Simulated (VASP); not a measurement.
# Cs3Pr (I4/mmm) in VASP: a series of runs

The runs below take Cs3Pr through single point, with PBE.

Program: VASP 6.6.1. These are calculated values, not measurements. Logs are shortened: lines on timing, memory, paths and dates and some standing lists are left out, and cuts for length are marked.

## (1) The cell of the first run

The structure is tetragonal, space group I4/mmm (No. 139). The conventional cell has a = 6.618 Å, b = 6.618 Å, c = 13.314 Å, α = 90.00°, β = 90.00°, γ = 90.00°.

The cell was generated, and may not be a known phase.

## (2) Single point, PBE

The input, INCAR:

```
PREC = Accurate
ENCUT = 500
EDIFF = 1E-6
ISMEAR = 0
SIGMA = 0.2
LREAL = False
LASPH = True
NELM = 200
ALGO = Normal
ISIF = 2
LWAVE = False
LCHARG = True
GGA = PE
LELF = True
LVHAR = True
NBANDS = 27
GGA_COMPAT = False
LMAXMIX = 6
```

The input, KPOINTS:

```
regular mesh
0
Gamma
  5 5 5
```

The input, POSCAR:

```
Cs3Pr
1.0
   -3.3092261865      3.3092261865      6.6568785252
    3.3092261865     -3.3092261865      6.6568785252
    3.3092261865      3.3092261865     -6.6568785252
Cs Pr
3 1
Direct
    0.7500000000      0.2500000000      0.5000000000
    0.2500000000      0.7500000000      0.5000000000
    0.5000000000      0.5000000000      0.0000000000
    0.0000000000      0.0000000000      0.0000000000
```

Potentials or basis: VASP PAW PBE potentials, release 64 (Cs_sv, Pr_3), 4f in core.

Started as:

```
> cat potpaw_PBE.64/Cs_sv/POTCAR potpaw_PBE.64/Pr_3/POTCAR > POTCAR
> mpirun -np 1 vasp_std > vasp.out
```

OUTCAR:

```text
PREC = Accurate
   ENCUT = 500
   EDIFF = 1E-6
   ISMEAR = 0
   LREAL = False
   LASPH = True
   NELM = 200
   ISIF = 2
   GGA = PE

 ion  position               nearest neighbor table
   1  0.750  0.250  0.500-
   2  0.250  0.750  0.500-
   3  0.500  0.500  0.000-
   4  0.000  0.000  0.000-

  LATTYP: Found a body centered tetragonal cell.
 ALAT       =     6.6184523730
 C/A-ratio  =     2.0116118240

  Lattice vectors:

 A1 = (  -3.3092261865,   3.3092261865,   6.6568785252)
 A2 = (   3.3092261865,  -3.3092261865,   6.6568785252)
 A3 = (   3.3092261865,   3.3092261865,  -6.6568785252)

Analysis of symmetry for initial positions (statically):
=====================================================================
 Subroutine PRICEL returns:
 Original cell was already a primitive cell.

 Routine SETGRP: Setting up the symmetry group for a
 body centered tetragonal supercell.

 Subroutine GETGRP returns: Found 16 space group operations
 (whereof 16 operations were pure point group operations)
 out of a pool of 16 trial point group operations.

The static configuration has the point symmetry D_4h.

Analysis of symmetry for dynamics (positions and initial velocities):
=====================================================================
 Subroutine PRICEL returns:
 Original cell was already a primitive cell.

 Routine SETGRP: Setting up the symmetry group for a
 body centered tetragonal supercell.

 Subroutine GETGRP returns: Found 16 space group operations
 (whereof 16 operations were pure point group operations)
 out of a pool of 16 trial point group operations.

The dynamic configuration has the point symmetry D_4h.

 Subroutine INISYM returns: Found 16 space group operations
 (whereof 16 operations are pure point group operations),
 and found     1 'primitive' translations

----------------------------------------------------------------------------------------

                                     Primitive cell

  volume of cell :     291.5973

  direct lattice vectors                    reciprocal lattice vectors
    -3.309226187  3.309226187  6.656878525     0.000000000  0.151092724  0.075110279
[... 77 lines left out ...]
   ISPIN  =      1    spin polarized calculation?
   LNONCOLLINEAR =      F non collinear calculations
   LSORBIT =      F    spin-orbit coupling
   LASPH  =      T    aspherical Exc in radial PAW
   ENCUT  =  500.0 eV  36.75 Ry    6.06 a.u.  14.84 14.84 14.84*2*pi/ulx,y,z
   NELM   =    200;   NELMIN=  2; NELMDL= -5     # of ELM steps
   EDIFF  = 0.1E-05   stopping-criterion for ELM
   LREAL  =      F    real-space projection
   EDIFFG = 0.1E-04   stopping-criterion for IOM
   NSW    =      0    number of steps for IOM
   IBRION =     -1    ionic relax: 0-MD 1-quasi-New 2-CG
   NFREE  =      0    steps in history (QN), initial steepest desc. (CG)
   ISIF   =      2    stress and relaxation
   ISYM   =      2    0-nonsym 1-usesym 2-fastsym
   POTIM  = 0.5000    time-step for ionic-motion
   TEBEG  =    0.0;   TEEND  =   0.0 temperature during run
   PSTRESS=    0.0 pullay stress
   NELECT =      38.0000    total number of electrons
   NUPDOWN=      -1.0000    fix difference up-down
   EMIN   =  10.00;   EMAX   =-10.00  energy-range for DOS
   EFERMI =   0.00;   METHOD = LEGACY
   ISMEAR =     0;   SIGMA  =   0.20  broadening in eV -4-tet -1-fermi 0-gaus
   EFERMI_NEDOS =   21; number of points for ismear=-14 and -15
   IALGO  =     38    algorithm
   IMIX   =      4    mixing-type and parameters
     AMIX     =   0.40;   BMIX     =  1.00
     AMIX_MAG =   1.60;   BMIX_MAG =  1.00
  volume/ion in A,a.u.               =      72.90       491.95
  Fermi-wavevector in a.u.,A,eV,Ry     =   0.829994  1.568461  9.372914  0.688890
  Thomas-Fermi vector in A             =   1.942636
   LORBIT       =      0    0 simple, 1 ext, 2 COOP (PROOUT), +10 PAW based schemes
   GGA     = PE    functional components
   LHFCALC =     F    Hartree Fock is set to
   AEXX    =    0.0000 exact exchange contribution
   IVDW    =     0    specifies the selected vdW correction
   LEPSILON=     F    determine dielectric tensor
   LRPA    =     F    only Hartree local field effects (RPA)
 non-spin polarized calculation
 Gauss-broadening in eV      SIGMA  =   0.20
  energy-cutoff  :      500.00
  volume of cell :      291.60
 maximum number of plane-waves:      7425
   NGX = 29   NGY = 29   NGZ = 29

 number of electron      38.0000001 magnetization

 Free energy of the ion-electron system (eV)
  ---------------------------------------------------
  ext. energy  EPLUGINS =         0.00000000
  ---------------------------------------------------
  free energy    TOTEN  =        -4.93246747 eV

  energy without entropy =       -4.73780372  energy(sigma->0) =       -4.83513559

 E-fermi :   1.3538     XC(G=0):  -6.7844

 val. band max:        1.3355744182   @ k =  -0.4000   0.2000   0.0000
 cond. band min:       1.3575189664   @ k =  -0.2000   0.2000   0.2000
 fundamental gap:      0.0219445482
 Fermi energy:         1.3538454236

 k-point     1 :       0.0000    0.0000    0.0000
  band No.  band energies     occupation
      1     -36.6694      2.00000
      2     -21.8906      2.00000
      3     -21.8431      2.00000
      4     -21.8425      2.00000
      5     -18.5486      2.00000
      6     -18.5486      2.00000
[... 529 lines left out ...]
     26       3.3632      0.00000
     27       3.3632      0.00000

------------------------ aborting loop because EDIFF is reached ----------------------------------------

  FORCE on cell =-STRESS in cart. coord.  units (eV):
  Direction    XX          YY          ZZ          XY          YZ          ZX
  --------------------------------------------------------------------------------------
  -------------------------------------------------------------------------------------
  Total        0.4173301      0.4173301      0.5377987      0.0000000     -0.0000000      0.0000000
  in kB        2.2930140      2.2930140      2.9549273      0.0000000     -0.0000000      0.0000000
  external PRESSURE =       2.5136518 kB  Pullay stress =       0.0000000 kB

 VOLUME and BASIS-vectors are now :
 -----------------------------------------------------------------------------
  energy-cutoff  :      500.00
  volume of cell :      291.60
      direct lattice vectors                 reciprocal lattice vectors
    -3.309226187  3.309226187  6.656878525     0.000000000  0.151092724  0.075110279
     3.309226187 -3.309226187  6.656878525     0.151092724  0.000000000  0.075110279
     3.309226187  3.309226187 -6.656878525     0.151092724  0.151092724  0.000000000

 POSITION                                       TOTAL-FORCE (eV/Angst)
 -----------------------------------------------------------------------------------
      0.00000      3.30923      3.32844        -0.000000     -0.000000      0.000000
      3.30923      0.00000      3.32844         0.000000      0.000000      0.000000
      0.00000      0.00000      6.65688         0.000000      0.000000     -0.000000
      0.00000      0.00000      0.00000         0.000000      0.000000     -0.000000
 -----------------------------------------------------------------------------------
    total drift:                               -0.000000     -0.000000      0.000000

  FREE ENERGIE OF THE ION-ELECTRON SYSTEM (eV)
  ---------------------------------------------------
  free  energy   TOTEN  =        -4.9324674686 eV

  energy  without entropy=       -4.7378037154  energy(sigma->0) =       -4.83513559
```

OSZICAR:

```text
N       E                     dE             d eps       ncg     rms          rms(c)
DAV:   1     0.294578014823E+03    0.29458E+03   -0.14335E+04   972   0.109E+03
DAV:   2     0.253011257157E+02   -0.26928E+03   -0.26479E+03  1342   0.217E+02
DAV:   3    -0.410596689670E+01   -0.29407E+02   -0.29185E+02  1464   0.672E+01
DAV:   4    -0.504867524387E+01   -0.94271E+00   -0.93579E+00  1330   0.116E+01
DAV:   5    -0.507378140361E+01   -0.25106E-01   -0.25093E-01  1436   0.163E+00    0.216E+00
DAV:   6    -0.494293956266E+01    0.13084E+00   -0.10337E+00  1192   0.161E+00    0.110E+00
DAV:   7    -0.493478423665E+01    0.81553E-02   -0.58413E-02  1178   0.751E-01    0.762E-01
DAV:   8    -0.493290174748E+01    0.18825E-02   -0.48904E-02  1172   0.101E+00    0.186E-01
DAV:   9    -0.493226347638E+01    0.63827E-03   -0.71476E-03  1098   0.258E-01    0.739E-02
DAV:  10    -0.493247665770E+01   -0.21318E-03   -0.56035E-04  1199   0.126E-01    0.194E-02
DAV:  11    -0.493246850852E+01    0.81492E-05   -0.45144E-05  1168   0.321E-02    0.111E-02
DAV:  12    -0.493246730946E+01    0.11991E-05   -0.77857E-06  1271   0.124E-02    0.274E-03
DAV:  13    -0.493246746858E+01   -0.15912E-06   -0.42085E-06   888   0.484E-03
   1 F= -.49324675E+01 E0= -.48351356E+01  d E =-.194664E+00
```

Run time: 4 min. Hardware: 1 thread of Intel Xeon Platinum 8488C (Sapphire Rapids), shared host; peak memory 0.53 GiB.

Results:

| Property | Result |
| --- | --- |
| Free energy | -4.9325 eV |
| Pressure | 0.3 GPa |
| Band gap on the k mesh | zero (bands 19 and 20 overlap by 0.44 eV) |

Levels at points of the mesh, in eV from the Fermi level:
```tsv
k point	band 15	band 16	band 17	band 18	band 19	band 20	band 21	band 22	band 23	band 24
(0.00, 0.00, 0.00)	-9.90	-9.90	-2.25	-0.35	-0.02	0.11	0.43	0.43	0.60	1.34
```

Caveat: spin-orbit coupling is left out, which moves the levels of the heavy elements; the 4f electrons are frozen in the core, so they carry no moment and show no levels. Spin polarisation is off, so any magnetic state and its effect on volume and gap are missing.

## (3) Single point, PBE

The input, INCAR:

```
PREC     = Accurate       # precision mode
ENCUT    = 500            # plane-wave cutoff, eV
EDIFF    = 1E-6           # SCF threshold, eV
ISMEAR   = 0              # smearing method
SIGMA    = 0.1            # smearing width, eV
LREAL    = False          # projectors in reciprocal space
LASPH    = True           # aspherical terms in the spheres
NELM     = 200            # most SCF steps
ALGO     = Normal         # electronic algorithm
ISIF     = 2              # what is computed and relaxed
LWAVE    = False          # write WAVECAR
LCHARG   = False          # write CHGCAR
GGA      = PE             # functional
NBANDS   = 27             # bands
GGA_COMPAT= False        
LMAXMIX  = 6              # l up to which the mixer works
```

The input, KPOINTS:

```
regular mesh
0
Gamma
  4 4 4
```

POSCAR is that of step 2.

Potentials or basis: VASP PAW PBE potentials, release 64 (Cs_sv, Pr_3), 4f in core.

Started as:

```
> cat potpaw_PBE.64/Cs_sv/POTCAR potpaw_PBE.64/Pr_3/POTCAR > POTCAR
> mpirun -np 1 vasp_std > vasp.out
```

Run time: 2.2 min. Hardware: 1 thread of Intel Xeon Platinum 8488C (Sapphire Rapids), shared host; peak memory 0.5 GiB.

It converged, with:

```
Free energy            : -4.8635 eV
Pressure               : 0.2 GPa
Band gap on the k mesh : zero (bands 19 and 20 overlap by 0.42 eV)
```

Stress tensor (GPa, compression positive):
```
0.17 0.00 0.00
0.00 0.17 0.00
0.00 0.00 0.26
```

Levels at points of the mesh, in eV from the Fermi level:
```csv
k point,band 15,band 16,band 17,band 18,band 19,band 20,band 21,band 22,band 23,band 24
"(0.00, 0.00, 0.00)",-9.88,-9.88,-2.23,-0.34,-0.02,0.11,0.44,0.44,0.63,1.36
"(0.50, 0.00, 0.00)",-9.94,-9.87,-1.15,-0.48,0.14,0.19,0.36,0.48,0.59,0.65
"(0.50, 0.50, 0.00)",-9.88,-9.84,-0.95,-0.33,-0.21,0.07,0.42,0.46,0.75,1.13
"(0.50, 0.50, 0.50)",-9.91,-9.91,-1.40,-0.72,-0.42,-0.28,0.13,0.13,0.28,1.46
```

Caveat: spin-orbit coupling is left out, which moves the levels of the heavy elements; the 4f electrons are frozen in the core, so they carry no moment and show no levels.

The gap in the log of VASP goes by the Fermi energy; the results here count the filled bands.